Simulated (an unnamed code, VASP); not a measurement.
**Two plane-wave programs on Tl**

```
CELL_PARAMETERS angstrom
0.00000 3.55515 3.55515
3.55515 0.00000 3.55515
3.55515 3.55515 0.00000
ATOMIC_POSITIONS crystal
Tl 0.00000 0.00000 0.00000
Tl 0.25000 0.25000 0.25000
```

Alike in both runs: functional PBE; k mesh 14 × 14 × 14; occupations gaussian, width 0.1 eV; no spin polarisation.

The unnamed code relaxed the structure, and its values are those at the end. VASP's run is a single point on that final structure, the one shown.

```csv
,VASP,unnamed code
version,VASP 6.6.1,unnamed code
potentials or method,"VASP PAW PBE potentials, release 64 (Tl_d)","scalar-relativistic, plane waves, PAW"
plane-wave cutoff (eV),520,420
valence electrons in the cell,26,26
```

```csv
,VASP,unnamed code,unnamed code less VASP
gap on the k mesh at the Fermi level (eV),none,none,-
pressure (GPa),0.0,0.0,+0.04
```

A gap of «none» marks a metal or a gap that the smearing closes.

Neither program's run includes spin-orbit coupling.
